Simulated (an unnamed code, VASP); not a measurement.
**Ca4Pt in VASP and in the unnamed code**

```
Ca Pt
1.0
     5.49313    0.00000    0.00000
     0.00000    5.49313    0.00000
     0.00000    0.00000    5.49313
Ca Pt
4 1
Direct
  0.00000 0.50000 0.50000
  0.50000 0.00000 0.50000
  0.50000 0.50000 0.00000
  0.00000 0.00000 0.00000
  0.50000 0.50000 0.50000
```

Alike in both runs: task single point; functional PBE; k mesh 8 × 8 × 8; occupations gaussian, width 0.1 eV; no spin polarisation.

|  | VASP | unnamed code |
| --- | --- | --- |
| version | VASP 6.6.1 | unnamed code |
| potentials or method | VASP PAW PBE potentials, release 64 (Ca_sv, Pt) | scalar-relativistic, plane waves, PAW |
| plane-wave cutoff (eV) | 520 | 420 |
| valence electrons in the cell | 50 | 58 |

VASP gave:

```
gap on the k mesh at the Fermi level (eV) : none
pressure (GPa)                            : 3.4
```

Task: Estimate the unnamed code's values.

Result: gap on the k mesh at the Fermi level (eV): none; pressure (GPa): 3.3.

A gap of «none» marks a metal or a gap that the smearing closes. VASP's potentials hold 50 valence electrons a cell and the unnamed code's 58, so a difference there can come from the potentials and not from the codes.

Neither program's run includes spin-orbit coupling.

Cost of the runs:

- unnamed code: 4.8 s of wall time on 1 thread of an AMD EPYC 9R14 (Zen 4), started by `dft run input.yaml --threads 1 --pin off --max-ram 2048MiB --backend cpu --events-out ev --progress --plain --runs-dir out`.

Each time is that of a single run on a shared host, so it is rough. A time includes anything else that the run computed. The unnamed code was a development build. These times show the scale of the cost.
